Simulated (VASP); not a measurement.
# NbP in VASP: further runs, part 3 of 3

VASP 6.6.1. The steps go on from the part before.

## 4. Single point, PBE

This run uses another cell than the first one, of 15.99 Å³/atom.

INCAR

```
PREC = Accurate
ENCUT = 520
EDIFF = 1E-6
ISMEAR = 0
SIGMA = 0.1
LREAL = False
LASPH = True
NELM = 80
ALGO = Normal
ISIF = 2
LWAVE = False
LCHARG = False
GGA = PE
NBANDS = 26
```

KPOINTS

```
regular mesh
0
Gamma
  15 15 8
```

POSCAR

```
NbP
1.0
    3.3144579701     -0.0000000026      0.0000000000
   -1.6572289828      2.8704048032      0.0000000000
    0.0000000000      0.0000000000      6.7227344508
Nb P
2 2
Direct
    0.0000000000      0.0000000000      0.0000000000
    0.0000000000      0.0000000000      0.5000000000
    0.3333333333      0.6666666667      0.2500000000
    0.6666666667      0.3333333333      0.7500000000
```

Potentials or basis: VASP PAW PBE potentials, release 64 (Nb_sv, P).

Started as:

```sh
$ cat potpaw_PBE.64/Nb_sv/POTCAR potpaw_PBE.64/P/POTCAR > POTCAR
$ mpirun -np 1 vasp_std > vasp.out
```

OUTCAR:

```text
PREC = Accurate
   ENCUT = 520
   EDIFF = 1E-6
   ISMEAR = 0
   LREAL = False
   LASPH = True
   NELM = 80
   ISIF = 2
   GGA = PE

 ion  position               nearest neighbor table
   1  0.000  0.000  0.000-   3 2.55   4 2.55   4 2.55   3 2.55   4 2.55   3 2.55
   2  0.000  0.000  0.500-   3 2.55   4 2.55   4 2.55   3 2.55   4 2.55   3 2.55
   3  0.333  0.667  0.250-   1 2.55   2 2.55   1 2.55   2 2.55   1 2.55   2 2.55
   4  0.667  0.333  0.750-   1 2.55   2 2.55   1 2.55   2 2.55   1 2.55   2 2.55

  LATTYP: Found a hexagonal cell.
 ALAT       =     3.3144579701
 C/A-ratio  =     2.0283058381

  Lattice vectors:

 A1 = (   3.3144579701,  -0.0000000026,   0.0000000000)
 A2 = (  -1.6572289828,   2.8704048032,   0.0000000000)
 A3 = (   0.0000000000,   0.0000000000,   6.7227344508)

Analysis of symmetry for initial positions (statically):
=====================================================================
 Subroutine PRICEL returns:
 Original cell was already a primitive cell.

 Routine SETGRP: Setting up the symmetry group for a
 hexagonal supercell.

 Subroutine GETGRP returns: Found 24 space group operations
 (whereof 12 operations were pure point group operations)
 out of a pool of 24 trial point group operations.

The static configuration has the point symmetry D_3d.
 The point group associated with its full space group is D_6h.

Analysis of symmetry for dynamics (positions and initial velocities):
=====================================================================
 Subroutine PRICEL returns:
 Original cell was already a primitive cell.

 Routine SETGRP: Setting up the symmetry group for a
 hexagonal supercell.

 Subroutine GETGRP returns: Found 24 space group operations
 (whereof 12 operations were pure point group operations)
[... 116 lines left out ...]
   TEBEG  =    0.0;   TEEND  =   0.0 temperature during run
   PSTRESS=    0.0 pullay stress
   NELECT =      36.0000    total number of electrons
   NUPDOWN=      -1.0000    fix difference up-down
   EMIN   =  10.00;   EMAX   =-10.00  energy-range for DOS
   EFERMI =   0.00;   METHOD = LEGACY
   ISMEAR =     0;   SIGMA  =   0.10  broadening in eV -4-tet -1-fermi 0-gaus
   EFERMI_NEDOS =   21; number of points for ismear=-14 and -15
   IALGO  =     38    algorithm
   IMIX   =      4    mixing-type and parameters
     AMIX     =   0.40;   BMIX     =  1.00
     AMIX_MAG =   1.60;   BMIX_MAG =  1.00
  volume/ion in A,a.u.               =      15.99       107.90
  Fermi-wavevector in a.u.,A,eV,Ry     =   1.351684  2.554312 24.858514  1.827049
  Thomas-Fermi vector in A             =   2.479085
   LORBIT       =      0    0 simple, 1 ext, 2 COOP (PROOUT), +10 PAW based schemes
   GGA     = PE    functional components
   LHFCALC =     F    Hartree Fock is set to
   AEXX    =    0.0000 exact exchange contribution
   IVDW    =     0    specifies the selected vdW correction
   LEPSILON=     F    determine dielectric tensor
   LRPA    =     F    only Hartree local field effects (RPA)
 non-spin polarized calculation
 Gauss-broadening in eV      SIGMA  =   0.10
  energy-cutoff  :      520.00
  volume of cell :       63.96
 maximum number of plane-waves:      1750
 NGX is ok and might be reduce to    28

 number of electron      35.9999997 magnetization

 Free energy of the ion-electron system (eV)
  ---------------------------------------------------
  ext. energy  EPLUGINS =         0.00000000
  ---------------------------------------------------
  free energy    TOTEN  =       -35.08803445 eV

  energy without entropy =      -35.07863246  energy(sigma->0) =      -35.08333346

 E-fermi :  10.7156     XC(G=0): -12.0223

 val. band max:       10.6948589213   @ k =   0.1333   0.1333   0.2500
 cond. band min:      10.7213149132   @ k =   0.1333   0.0667   0.1250
 fundamental gap:      0.0264559919
 Fermi energy:        10.7155716234

 k-point     1 :       0.0000    0.0000    0.0000
  band No.  band energies     occupation
      1     -44.2263      2.00000
      2     -44.2086      2.00000
      3     -20.5306      2.00000
      4     -20.2499      2.00000
      5     -20.1424      2.00000
      6     -20.1424      2.00000
[... 685 lines left out ...]
     25      15.8457      0.00000
     26      16.1855      0.00000

 [... further k-points ...]
[... 5 lines left out ...]
  --------------------------------------------------------------------------------------
  -------------------------------------------------------------------------------------
  Total       -0.1441170     -0.1441170     -0.1711662      0.0000000      0.0000000      0.0000000
  in kB       -3.6101409     -3.6101409     -4.2877262      0.0000000      0.0000000      0.0000000
  external PRESSURE =      -3.8360026 kB  Pullay stress =       0.0000000 kB

 VOLUME and BASIS-vectors are now :
 -----------------------------------------------------------------------------
  energy-cutoff  :      520.00
  volume of cell :       63.96
      direct lattice vectors                 reciprocal lattice vectors
     3.314457970 -0.000000003  0.000000000     0.301708457  0.174191459  0.000000000
    -1.657228983  2.870404803  0.000000000     0.000000000  0.348382918  0.000000000
     0.000000000  0.000000000  6.722734451     0.000000000  0.000000000  0.148748996

 POSITION                                       TOTAL-FORCE (eV/Angst)
 -----------------------------------------------------------------------------------
      0.00000      0.00000      0.00000        -0.000000     -0.000000      0.000000
      0.00000      0.00000      3.36137        -0.000000     -0.000000      0.000000
      0.00000      1.91360      1.68068         0.000000      0.000000     -0.000000
      1.65723      0.95680      5.04205         0.000000     -0.000000     -0.000000
 -----------------------------------------------------------------------------------
    total drift:                               -0.000000      0.000000      0.000000

  FREE ENERGIE OF THE ION-ELECTRON SYSTEM (eV)
  ---------------------------------------------------
  free  energy   TOTEN  =       -35.0880344548 eV

  energy  without entropy=      -35.0786324574  energy(sigma->0) =      -35.08333346
```

stdout:

```text
POSCAR found type information on POSCAR NbP
 POSCAR found :  2 types and       4 ions
 scaLAPACK will be used
 LDA part: xc-table for (Slater+PW92), standard interpolation
 POSCAR, INCAR and KPOINTS ok, starting setup
 FFT: planning ... GRIDC
 FFT: planning ... GRID_SOFT
 FFT: planning ... GRID
 WAVECAR not read
 entering main loop
```

Run time: 1.8 min. Hardware: 1 thread of Intel Xeon 6975P-C (Granite Rapids), shared host; peak memory 0.32 GiB.

Results:

```yaml
Free_energy: -35.0880 eV
Pressure: -0.4 GPa
Band_gap_on_the_k_mesh: zero (bands 18 and 19 overlap by 0.45 eV)
```

## 5. Single point, PBE

INCAR

```
PREC = Accurate
ENCUT = 520
EDIFF = 1E-6
ISMEAR = 0
SIGMA = 0.2
LREAL = F
LASPH = T
NELM = 100
ALGO = Normal
ISIF = 2
LWAVE = F
LCHARG = F
GGA = PE
NBANDS = 46
```

KPOINTS

```
regular mesh
0
Gamma
  9 9 2
```

POSCAR

```
NbP
1.0
    3.3183193465     -0.0000395956      0.0000335715
   -1.6591908673      2.8728689428     -0.0000363486
    0.0004014868     -0.0001714813     13.4259017994
Nb P
4 4
Direct
   -0.0000130918     -0.0000158956      0.4999986815
   -0.0000204288     -0.0000230262     -0.0000016311
    0.9999955431     -0.0000146808      0.2499971984
    0.9999817209     -0.0000159136      0.7499981962
    0.3333763252      0.6667698506      0.1250013649
    0.3333870639      0.6667591521      0.6250034089
    0.6666680002      0.3332708388      0.3750013866
    0.6666248672      0.3332696748      0.8750013946
```

Potentials or basis: VASP PAW PBE potentials, release 64 (Nb_sv, P).

Started as:

```sh
$ cat potpaw_PBE.64/Nb_sv/POTCAR potpaw_PBE.64/P/POTCAR > POTCAR
$ mpirun -np 1 vasp_std > vasp.out
```

OUTCAR:

```text
PREC = Accurate
   ENCUT = 520
   EDIFF = 1E-6
   ISMEAR = 0
   LREAL = F
   LASPH = T
   NELM = 100
   ISIF = 2
   GGA = PE

 ion  position               nearest neighbor table
   1  1.000  1.000  0.500-   7 2.55   6 2.55   6 2.55   7 2.55   7 2.55   6 2.55
   2  1.000  1.000  1.000-   8 2.55   5 2.55   8 2.55   5 2.55   5 2.55   8 2.55
   3  1.000  1.000  0.250-   5 2.55   7 2.55   5 2.55   7 2.55   5 2.55   7 2.55
   4  1.000  1.000  0.750-   6 2.55   8 2.55   6 2.55   6 2.55   8 2.55   8 2.55
   5  0.333  0.667  0.125-   3 2.55   2 2.55   3 2.55   3 2.55   2 2.55   2 2.55
   6  0.333  0.667  0.625-   4 2.55   4 2.55   1 2.55   4 2.55   1 2.55   1 2.55
[... 1413 lines left out ...]
  in kB       -3.9129061     -3.5143135     -4.2014354      0.0138941      0.0404800     -0.0817028
  external PRESSURE =      -3.8762183 kB  Pullay stress =       0.0000000 kB

 VOLUME and BASIS-vectors are now :
 -----------------------------------------------------------------------------
  energy-cutoff  :      520.00
  volume of cell :      127.99
      direct lattice vectors                 reciprocal lattice vectors
     3.318319347 -0.000039596  0.000033572     0.301359450  0.174046522 -0.000006789
    -1.659190867  2.872868943 -0.000036349     0.000004153  0.348086499  0.000004446
     0.000401487 -0.000171481 13.425901799    -0.000000754  0.000000507  0.074482892

 POSITION                                       TOTAL-FORCE (eV/Angst)
 -----------------------------------------------------------------------------------
      1.65931      2.87270      6.71293         0.000652      0.000641      0.000298
      1.65950      2.87259     13.42588         0.000005      0.000968      0.000389
      1.65924      2.87274      3.35644         0.000137      0.000688      0.000718
      1.65940      2.87266     10.06940         0.000237      0.000591      0.000339
      0.00000      1.91551      1.67824         0.000093     -0.001137     -0.000372
      0.00025      1.91539      8.39122        -0.000519     -0.000795     -0.000656
      1.65941      0.95735      5.03474        -0.000823     -0.000445     -0.000328
      1.65947      0.95726     11.74769         0.000218     -0.000511     -0.000388
 -----------------------------------------------------------------------------------
    total drift:                                0.000006     -0.000001      0.000019

  FREE ENERGIE OF THE ION-ELECTRON SYSTEM (eV)
  ---------------------------------------------------
  free  energy   TOTEN  =       -70.2020083012 eV

  energy  without entropy=      -70.1371275572  energy(sigma->0) =      -70.16956793
```

stdout:

```text
POSCAR found type information on POSCAR NbP
 POSCAR found :  2 types and       8 ions
 scaLAPACK will be used
 -----------------------------------------------------------------------------
|                                                                             |
|           W    W    AA    RRRRR   N    N  II  N    N   GGGG   !!!           |
[... 37 lines left out ...]
|     Results are often still useful ...                                      |
|                                                                             |
 -----------------------------------------------------------------------------

 POSCAR, INCAR and KPOINTS ok, starting setup
 FFT: planning ... GRIDC
 FFT: planning ... GRID_SOFT
 FFT: planning ... GRID
 WAVECAR not read
 entering main loop
```

It took 7.1 min on 1 thread of Intel Xeon 6975P-C (Granite Rapids), shared host; peak memory 0.49 GiB.

What came out:

| Quantity | Value |
| --- | --- |
| Free energy | -70.2020 eV |
| Pressure | -0.4 GPa |
| Band gap on the k mesh | zero (bands 36 and 37 overlap by 0.39 eV) |

Levels at points of the mesh, in eV from the Fermi level:
| k point | band 32 | band 33 | band 34 | band 35 | band 36 | band 37 | band 38 | band 39 | band 40 | band 41 |
| --- | --- | --- | --- | --- | --- | --- | --- | --- | --- | --- |
| (0.00, 0.00, 0.00) | -0.60 | -0.60 | -0.12 | -0.12 | 0.20 | 0.20 | 0.50 | 0.50 | 0.50 | 0.50 |
| (0.00, 0.00, 0.50) | -1.18 | -0.73 | -0.73 | 0.05 | 0.05 | 0.05 | 0.05 | 1.05 | 1.05 | 1.05 |

## 6. Overview

```csv
cell,k mesh,smearing,gap on the mesh (eV),pressure (GPa)
"a = 3.630, b = 3.630, c = 5.931 Å, angles 90.0, 90.0, 120.0°, 4 atoms, atomic positions A",6 × 6 × 4,gaussian 0.1 eV,none,-2.0
"a = 3.314, b = 3.314, c = 13.445 Å, angles 90.0, 90.0, 120.0°, 8 atoms, atomic positions B",9 × 9 × 2,gaussian 0.2 eV,none,-0.4
"a = 3.314, b = 3.314, c = 6.723 Å, angles 90.0, 90.0, 120.0°, 4 atoms, atomic positions A",15 × 15 × 8,gaussian 0.1 eV,none,-0.4
"a = 3.318, b = 3.318, c = 13.426 Å, angles 90.0, 90.0, 120.0°, 8 atoms, atomic positions B",9 × 9 × 2,gaussian 0.2 eV,none,-0.4
```

Alike in all rows: task single point; level PBE; potentials or basis VASP PAW PBE potentials, release 64 (Nb_sv, P); no spin polarisation; cutoff (eV) 520.

Caveats: the stress differs along the axes, from -7 to 9 GPa (at least some runs).

Total energies depend on the potentials used, so only differences within one code and one set of settings carry meaning.

The gap in the log of VASP goes by the Fermi energy; the results here count the filled bands.